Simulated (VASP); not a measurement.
Set up this calculation in VASP 6.6.1, as the native input.

```
Task                               : single point
Functional                         : HSE06
Potentials or basis                : VASP PAW PBE potentials, release 64 (B, N)
Cutoff                             : 520 eV
k mesh                             : 9 × 9 × 4
Occupations                        : fermi-dirac, width 0.02 eV
Spin                               : no spin polarisation
Dipole correction                  : no
Grid for exact exchange (PRECFOCK) : Normal
Further INCAR settings             : ALGO = Normal; EDIFF = 1e-06; NBANDS = 16
Share of exact exchange            : 0.25
Screening parameter                : 0.2079 1/Å
```

Crystal: BN.

```
B N
1.0
     2.47147    0.00000    0.00000
    -1.23573    2.14035    0.00000
     0.00000    0.00000    3.98592
B N
2 2
Direct
  0.00000 0.00000 0.00000
  0.00000 0.00000 0.50000
  0.33333 0.66667 0.25000
  0.66667 0.33333 0.75000
```

These files were run (other wordings do the same):

POSCAR

```
BN
1.0
    2.4714684673      0.0000000000      0.0000000000
   -1.2357342337      2.1403544773      0.0000000000
    0.0000000000      0.0000000000      3.9859195141
B N
2 2
Direct
    0.0000000000      0.0000000000      0.0000000000
    0.0000000000      0.0000000000      0.5000000000
    0.3333333333      0.6666666667      0.2500000000
    0.6666666667      0.3333333333      0.7500000000
```

INCAR.step1

```
SYSTEM = BN
PREC = Accurate
ENCUT = 520
EDIFF = 1E-5
ISMEAR = -1
SIGMA = 0.02
LREAL = .FALSE.
LASPH = .TRUE.
NELM = 100
ALGO = Normal
ISIF = 2
LWAVE = .TRUE.
GGA = PE
NBANDS = 16
```

INCAR.step2

```
SYSTEM = BN
PREC = Accurate
ENCUT = 520
EDIFF = 1E-6
ISMEAR = -1
SIGMA = 0.02
LREAL = .FALSE.
LASPH = .TRUE.
NELM = 100
ALGO = Normal
ISIF = 2
LWAVE = .FALSE.
LCHARG = .TRUE.
GGA = PE
LHFCALC = .TRUE.
HFSCREEN = 0.2079
PRECFOCK = Normal
LELF = .TRUE.
LVHAR = .TRUE.
ISTART = 1
NBANDS = 16
```

KPOINTS

```
regular mesh
0
G
  9 9 4
  0 0 0
```

Potentials or basis: VASP PAW PBE potentials, release 64 (B, N).

Launch:

```sh
$ cat potpaw_PBE.64/B/POTCAR potpaw_PBE.64/N/POTCAR > POTCAR
$ cp INCAR.step1 INCAR
$ mpirun -np 1 vasp_std > vasp.out
$ cp INCAR.step2 INCAR
$ mpirun -np 1 vasp_std > vasp.out
```

It gave:

```yaml
Pressure: 0.2 GPa
Band_gap_on_the_k_mesh: 2.72 eV (least direct gap 6.90 eV)
```

Caveat: the PAW data sets were made with another functional, which shifts forces and pressure a little.

It took 77 min on 1 thread of Oxide Virtual Turin-like Processor (shared host), peak memory 0.21 GiB.
